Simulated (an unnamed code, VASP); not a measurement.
# CuO in VASP and in the unnamed code

```
CELL_PARAMETERS angstrom
1.67472 2.07606 5.36688
2.08721 -2.07606 0.16528
2.08721 6.22818 0.16528
ATOMIC_POSITIONS crystal
Cu 0.00000 0.25000 0.25000
Cu 0.50000 0.25000 0.75000
Cu 0.00000 0.75000 0.75000
Cu 0.50000 0.75000 0.25000
O 0.25000 0.62502 0.12498
O 0.75000 0.37498 0.87502
O 0.25000 0.12502 0.62498
O 0.75000 0.87498 0.37502
```

Alike in both runs: task single point; functional PBE; k mesh 5 × 5 × 5; occupations gaussian, width 0.05 eV; collinear spin; Hubbard terms Cu d U = 4.0 eV.

|  | VASP | unnamed code |
| --- | --- | --- |
| version | VASP 6.6.1 | unnamed code |
| potentials or method | VASP PAW PBE potentials, release 64 (Cu, O) | scalar-relativistic, plane waves, PAW |
| plane-wave cutoff (eV) | 520 | 420 |
| valence electrons in the cell | 68 | 100 |

|  | VASP | unnamed code | unnamed code less VASP |
| --- | --- | --- | --- |
| gap on the k mesh at the Fermi level (eV) | 0.60 | 0.27 | -0.332 |
| least direct gap on the mesh (eV) | 0.96 | 0.67 | -0.292 |
| pressure (GPa) | -2.9 | -0.3 | +2.67 |
| rms of the force components (eV/Å) | 0.058 | 0.077 | +0.0192 |
| net moment per atom (μB) | 0.00 | 0.00 | 0.000 |
| size of the moment on the site where the two differ most (μB) | 0.59 | 0.55 | -0.041 |

Site moments also hang on the region over which each program counts them. The programs project onto different local orbitals, so the same U acts differently, and such runs can settle in different states. VASP's potentials hold 68 valence electrons a cell and the unnamed code's 100, so a difference there can come from the potentials and not from the codes.

The k mesh is coarse, so the values compare programs but aren't converged.

How long it took:

- unnamed code: 20 s of wall time on 4 threads of an Intel Xeon 6975P-C (Granite Rapids), started by `dft run input.yaml --threads 4 --pin off --max-ram 10240MiB --backend cpu --events-out ev --progress --plain --runs-dir out`.

Each run was timed once on a shared host, so it is rough. A time includes anything else that the run computed. The unnamed code was a development build. These times show the scale of the cost.
